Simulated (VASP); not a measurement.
# GaN in VASP: single point with HSE06

Aim: the single point of GaN with HSE06.

Everything below comes from runs of VASP 6.6.1. Logs are shortened: lines on timing, memory, paths and dates and some standing lists are left out, and cuts for length are marked.

## 1. The cell of the first run

The cell holds a slab with vacuum, 2 atoms: a = 3.210 Å, b = 3.210 Å, c = 21.560 Å, α = 90.00°, β = 90.00°, γ = 120.00°.

## 2. Single point, HSE06

Input file POSCAR:

```
GaN
1.0
    3.2096704761      0.0000000000      0.0000000000
   -1.6048352381      2.7796561701      0.0000000000
    0.0000000000      0.0000000000     21.5600000000
Ga N
1 1
Direct
    0.3333333333      0.6666666667      0.6471801827
    0.0000000000      0.0000000000      0.6484114572
```

Input file INCAR.step1:

```
SYSTEM = GaN
PREC = Accurate
ENCUT = 520
EDIFF = 1E-5
ISMEAR = 0
SIGMA = 0.04
LREAL = .FALSE.
LASPH = .TRUE.
NELM = 120
ALGO = Normal
ISIF = 2
LWAVE = .TRUE.
LCHARG = .FALSE.
LDIPOL = .TRUE.
IDIPOL = 3
DIPOL = 0.5 0.5 0.648
GGA = PE
NBANDS = 16
GGA_COMPAT = .FALSE.
NELMDL = -8
```

Input file INCAR.step2:

```
SYSTEM = GaN
PREC = Accurate
ENCUT = 520
EDIFF = 1E-6
ISMEAR = 0
SIGMA = 0.04
LREAL = .FALSE.
LASPH = .TRUE.
NELM = 120
ALGO = Normal
ISIF = 2
LWAVE = .FALSE.
LCHARG = .FALSE.
LDIPOL = .TRUE.
IDIPOL = 3
DIPOL = 0.5 0.5 0.648
GGA = PE
LHFCALC = .TRUE.
HFSCREEN = 0.2079
PRECFOCK = Normal
ISTART = 1
NBANDS = 16
GGA_COMPAT = .FALSE.
```

Input file KPOINTS:

```
Automatic mesh
0
G
  6 6 1
  0 0 0
```

Potentials or basis: VASP PAW PBE potentials, release 64 (Ga_d, N).

The run is started by

```console
$ cat potpaw_PBE.64/Ga_d/POTCAR potpaw_PBE.64/N/POTCAR > POTCAR
$ cp INCAR.step1 INCAR
$ mpirun -np 1 vasp_std > vasp.out
$ cp INCAR.step2 INCAR
$ mpirun -np 1 vasp_std > vasp.out
```

OUTCAR:

```text
SYSTEM = GaN
   PREC = Accurate
   ENCUT = 520
   EDIFF = 1E-6
   ISMEAR = 0
   LREAL = .FALSE.
   LASPH = .TRUE.
   NELM = 120
   ISIF = 2
   GGA = PE
   LHFCALC = .TRUE.
   HFSCREEN = 0.2079
   PRECFOCK = Normal
   ISTART = 1

 ion  position               nearest neighbor table
   1  0.333  0.667  0.647-   2 1.85   2 1.85   2 1.85
   2  0.000  0.000  0.648-   1 1.85   1 1.85   1 1.85

  LATTYP: Found a hexagonal cell.
 ALAT       =     3.2096704761
 C/A-ratio  =     6.7172004605

  Lattice vectors:

 A1 = (   3.2096704761,   0.0000000000,   0.0000000000)
 A2 = (  -1.6048352381,   2.7796561701,   0.0000000000)
 A3 = (   0.0000000000,   0.0000000000,  21.5600000000)

Analysis of symmetry for initial positions (statically):
=====================================================================
 Subroutine PRICEL returns:
 Original cell was already a primitive cell.

 Routine SETGRP: Setting up the symmetry group for a
 hexagonal supercell.

 Subroutine GETGRP returns: Found  6 space group operations
 (whereof  6 operations were pure point group operations)
 out of a pool of 24 trial point group operations.

The static configuration has the point symmetry C_3v.

Analysis of symmetry for dynamics (positions and initial velocities):
=====================================================================
 Subroutine PRICEL returns:
 Original cell was already a primitive cell.

 Routine SETGRP: Setting up the symmetry group for a
 hexagonal supercell.

 Subroutine GETGRP returns: Found  6 space group operations
 (whereof  6 operations were pure point group operations)
 out of a pool of 24 trial point group operations.

The dynamic configuration has the point symmetry C_3v.

 Subroutine INISYM returns: Found  6 space group operations
 (whereof  6 operations are pure point group operations),
 and found     1 'primitive' translations

----------------------------------------------------------------------------------------

                                     Primitive cell

  volume of cell :     192.3536

  direct lattice vectors                    reciprocal lattice vectors
     3.209670476  0.000000000  0.000000000     0.311558463  0.179878362  0.000000000
    -1.604835238  2.779656170  0.000000000     0.000000000  0.359756725  0.000000000
     0.000000000  0.000000000 21.560000000     0.000000000  0.000000000  0.046382189

  length of vectors
     3.209670476  3.209670476 21.560000000     0.359756725  0.359756725  0.046382189

  position of ions in fractional coordinates (direct lattice)
     0.333333333  0.666666667  0.647180183
     0.000000000  0.000000000  0.648411457

  ion indices of the primitive-cell ions
   primitive index   ion index
                 1           1
                 2           2

----------------------------------------------------------------------------------------

 KPOINTS: Automatic mesh

Automatic generation of k-mesh.
 Grid dimensions read from file:
 generate k-points for:    6    6    1

 Generating k-lattice:

  Cartesian coordinates                     Fractional coordinates (reciprocal lattice)
     0.051926410  0.029979727  0.000000000     0.166666667  0.000000000  0.000000000
     0.000000000  0.059959454  0.000000000     0.000000000  0.166666667  0.000000000
     0.000000000  0.000000000  0.046382189     0.000000000  0.000000000  1.000000000

  Length of vectors
     0.059959454  0.059959454  0.046382189

  Shift w.r.t. Gamma in fractional coordinates (k-lattice)
     0.000000000  0.000000000  0.000000000

 Subroutine IBZKPT returns following result:
 ===========================================

 Found      7 irreducible k-points:

 Following reciprocal coordinates:
            Coordinates               Weight
  0.000000  0.000000  0.000000      1.000000
  0.166667  0.000000  0.000000      6.000000
  0.333333  0.000000  0.000000      6.000000
  0.500000  0.000000  0.000000      3.000000
  0.166667  0.166667  0.000000      6.000000
  0.333333  0.166667  0.000000     12.000000
  0.333333  0.333333  0.000000      2.000000
   k-points           NKPTS =      7   k-points in BZ     NKDIM =     36   number of bands    NBANDS=     16
   number of dos      NEDOS =    301   number of ions     NIONS =      2
   total plane-waves  NPLWV =  92160
   dimension x,y,z NGX =    24 NGY =   24 NGZ =  160
   dimension x,y,z NGXF=    48 NGYF=   48 NGZF=  320
   ions per type =               1   1
   NGX,Y,Z   is equivalent  to a cutoff of  12.43, 12.43, 12.34 a.u.
   NGXF,Y,Z  is equivalent  to a cutoff of  24.86, 24.86, 24.67 a.u.
 SYSTEM =  GaN
   PREC   = accura    normal or accurate (medium, high low for compatibility)
   ISTART =      1    job   : 0-new  1-cont  2-samecut
   ICHARG =      0    charge: 1-file 2-atom 10-const
   ISPIN  =      1    spin polarized calculation?
   LNONCOLLINEAR =      F non collinear calculations
   LSORBIT =      F    spin-orbit coupling
   LASPH  =      T    aspherical Exc in radial PAW
   ENCUT  =  520.0 eV  38.22 Ry    6.18 a.u.   5.97  5.97 40.09*2*pi/ulx,y,z
   NELM   =    120;   NELMIN=  2; NELMDL=  0     # of ELM steps
   EDIFF  = 0.1E-05   stopping-criterion for ELM
   LREAL  =      F    real-space projection
   EDIFFG = 0.1E-04   stopping-criterion for IOM
   NSW    =      0    number of steps for IOM
   IBRION =     -1    ionic relax: 0-MD 1-quasi-New 2-CG
   NFREE  =      0    steps in history (QN), initial steepest desc. (CG)
   ISIF   =      2    stress and relaxation
   ISYM   =      3    0-nonsym 1-usesym 2-fastsym
   POTIM  = 0.5000    time-step for ionic-motion
   TEBEG  =    0.0;   TEEND  =   0.0 temperature during run
   PSTRESS=    0.0 pullay stress
   NELECT =      18.0000    total number of electrons
   NUPDOWN=      -1.0000    fix difference up-down
   EMIN   =  10.00;   EMAX   =-10.00  energy-range for DOS
   EFERMI =   0.00;   METHOD = LEGACY
   ISMEAR =     0;   SIGMA  =   0.04  broadening in eV -4-tet -1-fermi 0-gaus
   EFERMI_NEDOS =   21; number of points for ismear=-14 and -15
   IALGO  =     38    algorithm
   IMIX   =      1    mixing-type and parameters
     AMIX     =   0.40;   BMIX     =  1.00
     AMIX_MAG =   1.60;   BMIX_MAG =  1.00
  volume/ion in A,a.u.               =      96.18       649.03
  Fermi-wavevector in a.u.,A,eV,Ry     =   0.743245  1.404530  7.516045  0.552414
  Thomas-Fermi vector in A             =   1.838315
   LORBIT       =      0    0 simple, 1 ext, 2 COOP (PROOUT), +10 PAW based schemes
   GGA     = PE    functional components
   LHFCALC =     T    Hartree Fock is set to
   PRECFOCK=normal    Normal, Fast or Accurate (Low or Medium for compatibility)
   ENCUT4O =  -1.0   cutoff for four orbital integrals eV
   NKREDX  =     1    reduce k-point grid by
   NKREDY  =     1    reduce k-point grid by
   NKREDZ  =     1    reduce k-point grid by
   AEXX    =    0.2500 exact exchange contribution
   HFSCREEN=    0.2079 screening length (either q_TF or 0.3 A-1)
   HFSCREENC=   0.2079 screening length for correlation (either q_TF or 0.3 A-1)
   ENCUTFOCK=  -1.0 apply spherical cutoff to Coloumb kernel
   IVDW    =     0    specifies the selected vdW correction
   LEPSILON=     F    determine dielectric tensor
   LRPA    =     F    only Hartree local field effects (RPA)
 non-spin polarized calculation
 Gauss-broadening in eV      SIGMA  =   0.04
  energy-cutoff  :      520.00
  volume of cell :      192.35
 maximum number of plane-waves:      5232
 NGX is ok and might be reduce to    24
  NGX = 18; NGY = 18; NGZ =126

 number of electron      17.9999998 magnetization

 dipolmoment           0.000000      0.000000      0.008937 electrons x Angstroem

 Free energy of the ion-electron system (eV)
  ---------------------------------------------------
  ext. energy  EPLUGINS =         0.00000000
  ---------------------------------------------------
  free energy    TOTEN  =       -13.94941345 eV

  energy without entropy =      -13.94941345  energy(sigma->0) =      -13.94941345

 E-fermi :  -4.6159     XC(G=0):  -1.8457

 val. band max:       -4.8168926459   @ k =   0.3333   0.3333   0.0000
 cond. band min:      -1.3935698797   @ k =   0.0000   0.0000   0.0000
 fundamental gap:      3.4233227662
 Fermi energy:        -4.6159391431

 k-point     1 :       0.0000    0.0000    0.0000
  band No.  band energies     occupation
      1     -21.7407      2.00000
      2     -20.2209      2.00000
      3     -20.2209      2.00000
      4     -20.0310      2.00000
      5     -20.0310      2.00000
      6     -19.0174      2.00000
[... 8 lines left out ...]
     15       2.8762      0.00000
     16       3.4148      0.00000

 k-point     2 :       0.1667    0.0000    0.0000
  band No.  band energies     occupation
      1     -21.5778      2.00000
      2     -20.2300      2.00000
      3     -20.1524      2.00000
      4     -20.0599      2.00000
      5     -20.0351      2.00000
      6     -18.8087      2.00000
[... 8 lines left out ...]
     15       3.5072      0.00000
     16       3.6968      0.00000

 k-point     3 :       0.3333    0.0000    0.0000
  band No.  band energies     occupation
      1     -21.3323      2.00000
      2     -20.1981      2.00000
      3     -20.1156      2.00000
      4     -20.0451      2.00000
      5     -20.0082      2.00000
      6     -18.1541      2.00000
[... 8 lines left out ...]
     15       4.5243      0.00000
     16       4.7038      0.00000

 k-point     4 :       0.5000    0.0000    0.0000
  band No.  band energies     occupation
      1     -21.2577      2.00000
      2     -20.1613      2.00000
      3     -20.1415      2.00000
      4     -20.0485      2.00000
      5     -19.9346      2.00000
      6     -17.6066      2.00000
[... 8 lines left out ...]
     15       5.8417      0.00000
     16       5.9970      0.00000

 k-point     5 :       0.1667    0.1667    0.0000
  band No.  band energies     occupation
      1     -21.3750      2.00000
      2     -20.2330      2.00000
      3     -20.0976      2.00000
      4     -20.0502      2.00000
      5     -20.0369      2.00000
      6     -18.3533      2.00000
[... 8 lines left out ...]
     15       4.2259      0.00000
     16       4.6654      0.00000

 k-point     6 :       0.3333    0.1667    0.0000
  band No.  band energies     occupation
      1     -21.2306      2.00000
      2     -20.2021      2.00000
      3     -20.1307      2.00000
      4     -20.0605      2.00000
      5     -19.9506      2.00000
      6     -17.6017      2.00000
[... 8 lines left out ...]
     15       5.6990      0.00000
     16       5.8484      0.00000

 k-point     7 :       0.3333    0.3333    0.0000
  band No.  band energies     occupation
      1     -21.1711      2.00000
      2     -20.2158      2.00000
      3     -20.1271      2.00000
      4     -20.0796      2.00000
      5     -19.9430      2.00000
      6     -17.2399      2.00000
[... 8 lines left out ...]
     15       7.2418      0.00000
     16       7.3604      0.00000

------------------------ aborting loop because EDIFF is reached ----------------------------------------

 vacuum level on the upper side and lower side of the slab       (xc-potential included)        -0.293        -0.473

  FORCE on cell =-STRESS in cart. coord.  units (eV):
  Direction    XX          YY          ZZ          XY          YZ          ZX
  --------------------------------------------------------------------------------------
  -------------------------------------------------------------------------------------
  Total       -1.1050490     -1.1050490     -0.0140623      0.0000000      0.0000000     -0.0000000
  in kB       -9.2043224     -9.2043224     -0.1171297      0.0000000      0.0000000     -0.0000000
  external PRESSURE =      -6.1752582 kB  Pullay stress =       0.0000000 kB

 VOLUME and BASIS-vectors are now :
 -----------------------------------------------------------------------------
  energy-cutoff  :      520.00
  volume of cell :      192.35
      direct lattice vectors                 reciprocal lattice vectors
     3.209670476  0.000000000  0.000000000     0.311558463  0.179878362  0.000000000
    -1.604835238  2.779656170  0.000000000     0.000000000  0.359756725  0.000000000
     0.000000000  0.000000000 21.560000000     0.000000000  0.000000000  0.046382189

 POSITION                                       TOTAL-FORCE (eV/Angst)
 -----------------------------------------------------------------------------------
     -0.00000      1.85310     13.95320         0.000000      0.000000      0.132379
      0.00000      0.00000     13.97975        -0.000000     -0.000000     -0.132379
 -----------------------------------------------------------------------------------
    total drift:                               -0.000005      0.000005     -0.000898

  FREE ENERGIE OF THE ION-ELECTRON SYSTEM (eV)
  ---------------------------------------------------
  free  energy   TOTEN  =       -13.9494134500 eV

  energy  without entropy=      -13.9494134500  energy(sigma->0) =      -13.94941345

 vacuum level on the upper side and lower side of the slab         0.916         0.731
```

Run time: 55 min. Hardware: 1 thread of Oxide Virtual Turin-like, shared host; peak memory 0.39 GiB.

What came out:

```yaml
Free_energy: -13.9494 eV
Largest_force: 0.132 eV/Å
Band_gap_on_the_k_mesh: 3.42 eV (least direct gap 3.68 eV)
```

Forces on the atoms (eV/Å):
```
Ga   0.000  0.000  0.132
N    0.000  0.000 -0.132
```

Levels at points of the mesh, in eV from the valence-band top:
| k point | band 5 | band 6 | band 7 | band 8 | band 9 | band 10 | band 11 | band 12 | band 13 | band 14 |
| --- | --- | --- | --- | --- | --- | --- | --- | --- | --- | --- |
| (0.00, 0.00, 0.00) | -15.21 | -14.20 | -2.74 | -0.26 | -0.26 | 3.42 | 5.61 | 5.79 | 6.33 | 6.62 |
| (0.50, 0.00, 0.00) | -15.12 | -12.79 | -6.41 | -2.15 | -0.36 | 5.99 | 6.69 | 9.50 | 10.18 | 10.44 |

Caveat: the PAW data sets were made with another functional, which shifts forces and pressure a little.
